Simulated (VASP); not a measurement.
Wanted: the native input for a VASP 6.6.1 run.

```yaml
Task: single point
Functional: PBEsol
Dispersion: D3(BJ)
Potentials_or_basis: VASP PAW PBE potentials, release 64 (Ti_sv, N)
Cutoff: 600 eV
k_mesh: 8 × 8 × 8
Occupations: gaussian, width 0.1 eV
Spin: no spin polarisation
Dipole_correction: no
Further_INCAR_settings: ALGO = Normal; EDIFF = 1e-06; NBANDS = 16
```

The structure of TiN lies in POSCAR:

```
TiN
1.0
    0.0000000000      2.1050000000      2.1050000000
    2.1050000000      0.0000000000      2.1050000000
    2.1050000000      2.1050000000      0.0000000000
Ti N
1 1
Direct
    0.0000000000      0.0000000000      0.0000000000
    0.5000000000      0.5000000000      0.5000000000
```

The input as run:

INCAR

```
SYSTEM = TiN
PREC     = Accurate       ! precision mode
ENCUT    = 600            ! plane-wave cutoff, eV
EDIFF    = 1E-6           ! SCF threshold, eV
ISMEAR   = 0              ! smearing method
SIGMA    = 0.1            ! smearing width, eV
LREAL    = .FALSE.        ! projectors in reciprocal space
LASPH    = .TRUE.         ! aspherical terms in the spheres
NELM     = 120            ! most SCF steps
ALGO     = Normal         ! electronic algorithm
ISIF     = 2              ! what is computed and relaxed
LWAVE    = .FALSE.        ! write WAVECAR
LCHARG   = .FALSE.        ! write CHGCAR
GGA      = PS             ! functional
IVDW     = 12             ! dispersion correction
NBANDS   = 16             ! bands
GGA_COMPAT= .FALSE.
```

KPOINTS

```
regular mesh
0
G
  8 8 8
  0 0 0
```

Potentials or basis: VASP PAW PBE potentials, release 64 (Ti_sv, N).

The run is started by

```sh
$ cat potpaw_PBE.64/Ti_sv/POTCAR potpaw_PBE.64/N/POTCAR > POTCAR
$ mpirun -np 1 vasp_std > vasp.out
```

Results of the run:

* Pressure: -8.3 GPa
* Band gap on the k mesh: zero (an odd number of electrons rules out a gap without spin polarisation)
* Dispersion energy per atom: -0.434 eV

Caveat: the cell stands under tension; the PAW data sets were made with another functional, which shifts forces and pressure a little; an odd number of electrons without spin polarisation forces a metal; a magnetic or distorted state may lie lower.

Run time: 9.5 s on 1 thread of Intel Xeon 8481C (shared host), peak memory 0.15 GiB.
